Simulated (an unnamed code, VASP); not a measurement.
**Two plane-wave programs on CaC2**

```
Ca C
1.0
    -1.78498    1.78498    3.21728
     1.78498   -1.78498    3.21728
     1.78498    1.78498   -3.21728
Ca C
1 2
Direct
  0.00000 0.00000 0.00000
  0.59968 0.59968 0.00000
  0.40032 0.40032 0.00000
```

Change from the starting cell: strain -0.050 along x and y, +0.025 along z, atoms carried along.

Alike in both runs: task single point; functional LDA; k mesh 10 × 10 × 10; occupations gaussian, width 0.05 eV; no spin polarisation.

|  | VASP | unnamed code |
| --- | --- | --- |
| version | VASP 6.6.1 | unnamed code |
| potentials or method | VASP PAW LDA potentials, release 64 (Ca_sv, C) | scalar-relativistic, plane waves, PAW |
| plane-wave cutoff (eV) | 600 | 420 |
| valence electrons in the cell | 18 | 18 |

|  | VASP | unnamed code | unnamed code less VASP |
| --- | --- | --- | --- |
| gap on the k mesh at the Fermi level (eV) | 0.15 | 0.16 | +0.014 |
| least direct gap on the mesh (eV) | 1.51 | 1.53 | +0.014 |
| pressure (GPa) | 2.4 | 1.9 | -0.49 |
| traceless stress, the component that is largest in VASP (GPa) | -16.25 | -16.40 | -0.157 |
| rms of the force components (eV/Å) | 0.984 | 1.025 | +0.0410 |

LDA's correlation is that of Perdew and Zunger in VASP and of Perdew and Wang (1992) in the unnamed code. Atom by atom the forces differ by 0.041 eV/Å (rms over components).
